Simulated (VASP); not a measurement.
Li2Se, 3 atoms in the cell. The structure is cubic, space group Fm-3m (No. 225). The conventional cell has a = 6.084 Å, b = 6.084 Å, c = 6.084 Å, α = 90.00°, β = 90.00°, γ = 90.00°. Se (site symmetry m-3m) has 8 Li at 2.63 Å within 3.5 Å. Within 3.5 Å of Li (site symmetry -43m) lie 4 Se at 2.63 Å and 6 Li at 3.04 Å.  This cell differs from its parent crystal: volume scaled by 1.04.

```yaml
Program: VASP 6.6.1
Task: single point
Functional: PBEsol
Potentials_or_basis: VASP PAW PBE potentials, release 64 (Se, Li_sv)
Cutoff: 750 eV
k_mesh: 8 × 8 × 8
Occupations: fermi-dirac, width 0.05 eV
Spin: no spin polarisation
Dipole_correction: no
Further_INCAR_settings: ALGO = Normal; EDIFF = 1e-06; NBANDS = 13
```

Potentials or basis: VASP PAW PBE potentials, release 64 (Se, Li_sv).

The run is started by

```bash
$ cat potpaw_PBE.64/Se/POTCAR potpaw_PBE.64/Li_sv/POTCAR > POTCAR
$ mpirun -np 1 vasp_std > vasp.out
```

Hardware: 1 thread of AMD EPYC 9R45 96-Core Processor (Zen 5) (shared host).

Q: How long does it take, and how much memory?

A: Run time: 25 s on 1 thread of AMD EPYC 9R45 96-Core Processor (Zen 5), on a shared host, peak memory 0.22 GiB. Counts: scf iterations 13, k points 29.
